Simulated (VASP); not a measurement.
# Zn (P6_3/mmc) in VASP: single point with PBE

Aim: the single point of Zn with PBE.

Program: VASP 6.6.1. These are calculated values, not measurements. Logs are shortened: lines on timing, memory, paths and dates and some standing lists are left out, and cuts for length are marked.

### Step 1. The cell of the first run

The structure is hexagonal, space group P6_3/mmc (No. 194). The conventional cell has a = 2.636 Å, b = 2.636 Å, c = 5.093 Å, α = 90.00°, β = 90.00°, γ = 120.00°. Within 3.5 Å of Zn (site symmetry -6m2) lie 12 Zn at 2.64 to 2.97 Å.

### Step 2. Single point, PBE

Contents of INCAR:

```
SYSTEM = Zn
ALGO = Normal ; EDIFF = 1E-6
ENCUT = 500 ; GGA = PE
GGA_COMPAT = .False. ; ISIF = 2
ISMEAR = -1 ; LASPH = .True.
LCHARG = .False. ; LREAL = .False.
LWAVE = .False. ; NBANDS = 19
NELM = 120 ; PREC = Accurate
SIGMA = 0.08
```

Contents of KPOINTS:

```
k-points
0
Gamma
  18 18 10
  0 0 0
```

Contents of POSCAR:

```
Zn
1.0
    2.6356265346      0.0000000000      0.0000000000
   -1.3178132673      2.2825195338      0.0000000000
    0.0000000000      0.0000000000      5.0925371645
Zn
2
Direct
    0.3333333333      0.6666666667      0.2500000000
    0.6666666667      0.3333333333      0.7500000000
```

Potentials or basis: VASP PAW PBE potentials, release 64 (Zn).

On the command line:

```bash
> cat potpaw_PBE.64/Zn/POTCAR > POTCAR
> mpirun -np 1 vasp_std > vasp.out
```

OUTCAR:

```text
SYSTEM = Zn
   EDIFF = 1E-6
   ENCUT = 500
   GGA = PE
   ISIF = 2
   ISMEAR = -1
   LASPH = .True.
   LREAL = .False.
   NELM = 120
   PREC = Accurate

 ion  position               nearest neighbor table
   1  0.333  0.667  0.250-   2 2.97   2 2.97   2 2.97   2 2.97   2 2.97   2 2.97
   2  0.667  0.333  0.750-   1 2.97   1 2.97   1 2.97   1 2.97   1 2.97   1 2.97

  LATTYP: Found a hexagonal cell.
 ALAT       =     2.6356265346
 C/A-ratio  =     1.9321922502

  Lattice vectors:

 A1 = (   2.6356265346,   0.0000000000,   0.0000000000)
 A2 = (  -1.3178132673,   2.2825195338,   0.0000000000)
 A3 = (   0.0000000000,   0.0000000000,   5.0925371645)

Analysis of symmetry for initial positions (statically):
=====================================================================
 Subroutine PRICEL returns:
 Original cell was already a primitive cell.

 Routine SETGRP: Setting up the symmetry group for a
 hexagonal supercell.

 Subroutine GETGRP returns: Found 24 space group operations
 (whereof 12 operations were pure point group operations)
 out of a pool of 24 trial point group operations.

The static configuration has the point symmetry D_3d.
 The point group associated with its full space group is D_6h.

Analysis of symmetry for dynamics (positions and initial velocities):
=====================================================================
 Subroutine PRICEL returns:
 Original cell was already a primitive cell.

 Routine SETGRP: Setting up the symmetry group for a
 hexagonal supercell.

 Subroutine GETGRP returns: Found 24 space group operations
 (whereof 12 operations were pure point group operations)
 out of a pool of 24 trial point group operations.

The dynamic configuration has the point symmetry D_3d.
 The point group associated with its full space group is D_6h.

 Subroutine INISYM returns: Found 24 space group operations
 (whereof 12 operations are pure point group operations),
 and found     1 'primitive' translations

----------------------------------------------------------------------------------------

                                     Primitive cell

  volume of cell :      30.6360

  direct lattice vectors                    reciprocal lattice vectors
     2.635626535  0.000000000  0.000000000     0.379416426  0.219056176  0.000000000
    -1.317813267  2.282519534  0.000000000     0.000000000  0.438112351  0.000000000
     0.000000000  0.000000000  5.092537165     0.000000000  0.000000000  0.196365774

  length of vectors
     2.635626535  2.635626535  5.092537165     0.438112351  0.438112351  0.196365774

  position of ions in fractional coordinates (direct lattice)
     0.333333333  0.666666667  0.250000000
     0.666666667  0.333333333  0.750000000

  ion indices of the primitive-cell ions
   primitive index   ion index
                 1           1
                 2           2

----------------------------------------------------------------------------------------

 KPOINTS: k-points

Automatic generation of k-mesh.
 Grid dimensions read from file:
 generate k-points for:   18   18   10

 Generating k-lattice:

  Cartesian coordinates                     Fractional coordinates (reciprocal lattice)
     0.021078690  0.012169788  0.000000000     0.055555556  0.000000000  0.000000000
     0.000000000  0.024339575  0.000000000     0.000000000  0.055555556  0.000000000
     0.000000000  0.000000000  0.019636577     0.000000000  0.000000000  0.100000000

  Length of vectors
     0.024339575  0.024339575  0.019636577

  Shift w.r.t. Gamma in fractional coordinates (k-lattice)
     0.000000000  0.000000000  0.000000000

 Subroutine IBZKPT returns following result:
 ===========================================

 Found    222 irreducible k-points:

 Following reciprocal coordinates:
            Coordinates               Weight
  0.000000  0.000000  0.000000      1.000000
  0.055556  0.000000  0.000000      6.000000
  0.111111  0.000000  0.000000      6.000000
  0.166667  0.000000  0.000000      6.000000
  0.222222  0.000000  0.000000      6.000000
  0.277778  0.000000  0.000000      6.000000
[... 16 lines left out ...]
  0.333333  0.111111  0.000000     12.000000
  0.388889  0.111111  0.000000     12.000000
 [... further k-points ...]
   k-points           NKPTS =    222   k-points in BZ     NKDIM =    222   number of bands    NBANDS=     19
   number of dos      NEDOS =    301   number of ions     NIONS =      2
   total plane-waves  NPLWV =  16000
   dimension x,y,z NGX =    20 NGY =   20 NGZ =   40
   dimension x,y,z NGXF=    40 NGYF=   40 NGZF=   80
   ions per type =               2
   NGX,Y,Z   is equivalent  to a cutoff of  12.62, 12.62, 13.06 a.u.
   NGXF,Y,Z  is equivalent  to a cutoff of  25.23, 25.23, 26.12 a.u.
 SYSTEM =  Zn
   PREC   = accura    normal or accurate (medium, high low for compatibility)
   ISTART =      0    job   : 0-new  1-cont  2-samecut
   ICHARG =      2    charge: 1-file 2-atom 10-const
   ISPIN  =      1    spin polarized calculation?
   LNONCOLLINEAR =      F non collinear calculations
   LSORBIT =      F    spin-orbit coupling
   LASPH  =      T    aspherical Exc in radial PAW
   ENCUT  =  500.0 eV  36.75 Ry    6.06 a.u.   4.81  4.81  9.28*2*pi/ulx,y,z
   NELM   =    120;   NELMIN=  2; NELMDL= -5     # of ELM steps
   EDIFF  = 0.1E-05   stopping-criterion for ELM
   LREAL  =      F    real-space projection
   EDIFFG = 0.1E-04   stopping-criterion for IOM
   NSW    =      0    number of steps for IOM
   IBRION =     -1    ionic relax: 0-MD 1-quasi-New 2-CG
   NFREE  =      0    steps in history (QN), initial steepest desc. (CG)
   ISIF   =      2    stress and relaxation
   ISYM   =      2    0-nonsym 1-usesym 2-fastsym
   POTIM  = 0.5000    time-step for ionic-motion
   TEBEG  =    0.0;   TEEND  =   0.0 temperature during run
   PSTRESS=    0.0 pullay stress
   NELECT =      24.0000    total number of electrons
   NUPDOWN=      -1.0000    fix difference up-down
   EMIN   =  10.00;   EMAX   =-10.00  energy-range for DOS
   EFERMI =   0.00;   METHOD = LEGACY
   ISMEAR =    -1;   SIGMA  =   0.08  broadening in eV -4-tet -1-fermi 0-gaus
   EFERMI_NEDOS =   21; number of points for ismear=-14 and -15
   IALGO  =     38    algorithm
   IMIX   =      4    mixing-type and parameters
     AMIX     =   0.40;   BMIX     =  1.00
     AMIX_MAG =   1.60;   BMIX_MAG =  1.00
  volume/ion in A,a.u.               =      15.32       103.37
  Fermi-wavevector in a.u.,A,eV,Ry     =   1.509157  2.851893 30.988010  2.277554
  Thomas-Fermi vector in A             =   2.619516
   LORBIT       =      0    0 simple, 1 ext, 2 COOP (PROOUT), +10 PAW based schemes
   GGA     = PE    functional components
   LHFCALC =     F    Hartree Fock is set to
   AEXX    =    0.0000 exact exchange contribution
   IVDW    =     0    specifies the selected vdW correction
   LEPSILON=     F    determine dielectric tensor
   LRPA    =     F    only Hartree local field effects (RPA)
 non-spin polarized calculation
  energy-cutoff  :      500.00
  volume of cell :       30.64
 maximum number of plane-waves:       799
 NGX is ok and might be reduce to    20

 number of electron      24.0000003 magnetization

 Free energy of the ion-electron system (eV)
  ---------------------------------------------------
  ext. energy  EPLUGINS =         0.00000000
  ---------------------------------------------------
  free energy    TOTEN  =        -2.22543716 eV

  energy without entropy =       -2.21930252  energy(sigma->0) =       -2.22236984

 E-fermi :   3.0220     XC(G=0): -11.5039

 val. band max:        2.9932590837   @ k =   0.2778   0.1667   0.0000
 cond. band min:       3.0461785372   @ k =   0.2778   0.2778   0.3000
 fundamental gap:      0.0529194536
 Fermi energy:         3.0219624804

 k-point     1 :       0.0000    0.0000    0.0000
  band No.  band energies     occupation
      1      -7.3008      2.00000
      2      -5.6155      2.00000
      3      -4.9050      2.00000
      4      -4.6339      2.00000
      5      -4.6339      2.00000
      6      -4.5936      2.00000
[... 11 lines left out ...]
     18      22.7478      0.00000
     19      22.7805      0.00000

 k-point     2 :       0.0556    0.0000    0.0000
  band No.  band energies     occupation
      1      -7.2066      2.00000
      2      -5.5713      2.00000
      3      -4.8934      2.00000
      4      -4.6450      2.00000
      5      -4.6113      2.00000
      6      -4.6047      2.00000
[... 11 lines left out ...]
     18      21.7245      0.00000
     19      23.6186      0.00000

 k-point     3 :       0.1111    0.0000    0.0000
  band No.  band energies     occupation
      1      -6.9277      2.00000
      2      -5.4504      2.00000
      3      -4.8638      2.00000
      4      -4.6722      2.00000
      5      -4.6287      2.00000
      6      -4.5456      2.00000
[... 11 lines left out ...]
     18      20.8704      0.00000
     19      22.1783      0.00000

 k-point     4 :       0.1667    0.0000    0.0000
  band No.  band energies     occupation
      1      -6.4797      2.00000
      2      -5.2938      2.00000
      3      -4.8326      2.00000
      4      -4.7040      2.00000
      5      -4.6196      2.00000
      6      -4.4776      2.00000
[... 11 lines left out ...]
     18      19.7273      0.00000
     19      20.5032      0.00000

 k-point     5 :       0.2222    0.0000    0.0000
  band No.  band energies     occupation
      1      -5.9197      2.00000
      2      -5.1862      2.00000
      3      -4.7884      2.00000
      4      -4.7024      2.00000
      5      -4.6593      2.00000
      6      -4.5099      2.00000
[... 11 lines left out ...]
     18      18.5037      0.00000
     19      19.1506      0.00000
[... 334 lines left out ...]
      2      -5.0743      2.00000
      3      -4.8322      2.00000
      4      -4.7358      2.00000
      5      -4.6861      2.00000
      6      -4.5291      2.00000
[... 11 lines left out ...]
     18      17.4459      0.00000
     19      18.3140      0.00000

 k-point    22 :       0.2778    0.1111    0.0000
  band No.  band energies     occupation
      1      -5.1794      2.00000
      2      -5.1123      2.00000
      3      -4.9400      2.00000
      4      -4.6102      2.00000
      5      -4.5848      2.00000
      6      -4.5010      2.00000
[... 11 lines left out ...]
     18      16.8020      0.00000
     19      18.1277      0.00000

 k-point    23 :       0.3333    0.1111    0.0000
  band No.  band energies     occupation
      1      -5.2317      2.00000
      2      -5.1506      2.00000
      3      -5.0165      2.00000
      4      -4.6275      2.00000
      5      -4.5253      2.00000
      6      -4.4397      2.00000
[... 11 lines left out ...]
     18      16.3179      0.00000
     19      17.7965      0.00000

 k-point    24 :       0.3889    0.1111    0.0000
  band No.  band energies     occupation
      1      -5.2738      2.00000
      2      -5.1834      2.00000
      3      -5.0617      2.00000
      4      -4.6544      2.00000
      5      -4.4722      2.00000
      6      -4.4713      2.00000
[... 11 lines left out ...]
     18      16.0180      0.00000
     19      17.5701      0.00000

 [... further k-points ...]
[... 5 lines left out ...]
  --------------------------------------------------------------------------------------
  -------------------------------------------------------------------------------------
  Total        0.0817617      0.0817617      0.0267644      0.0000000     -0.0000000     -0.0000000
  in kB        4.2759036      4.2759036      1.3997014      0.0000000     -0.0000000     -0.0000000
  external PRESSURE =       3.3171696 kB  Pullay stress =       0.0000000 kB

 VOLUME and BASIS-vectors are now :
 -----------------------------------------------------------------------------
  energy-cutoff  :      500.00
  volume of cell :       30.64
      direct lattice vectors                 reciprocal lattice vectors
     2.635626535  0.000000000  0.000000000     0.379416426  0.219056176  0.000000000
    -1.317813267  2.282519534  0.000000000     0.000000000  0.438112351  0.000000000
     0.000000000  0.000000000  5.092537165     0.000000000  0.000000000  0.196365774

 POSITION                                       TOTAL-FORCE (eV/Angst)
 -----------------------------------------------------------------------------------
     -0.00000      1.52168      1.27313         0.000000     -0.000000      0.000000
      1.31781      0.76084      3.81940        -0.000000      0.000000      0.000000
 -----------------------------------------------------------------------------------
    total drift:                               -0.000000      0.000000      0.000000

  FREE ENERGIE OF THE ION-ELECTRON SYSTEM (eV)
  ---------------------------------------------------
  free  energy   TOTEN  =        -2.2254371602 eV

  energy  without entropy=       -2.2193025168  energy(sigma->0) =       -2.22236984
```

Run time: 66 s. Hardware: 1 thread of Intel Xeon 8481C, shared host; peak memory 0.22 GiB.

What came out:

```yaml
Free_energy: -2.2254 eV
Pressure: 0.3 GPa
Band_gap_on_the_k_mesh: zero (bands 12 and 13 overlap by 5.25 eV)
```

Stress tensor (GPa, compression positive):
```
0.43 0.00 0.00
0.00 0.43 0.00
0.00 0.00 0.14
```

The gap in the log of VASP goes by the Fermi energy; the results here count the filled bands.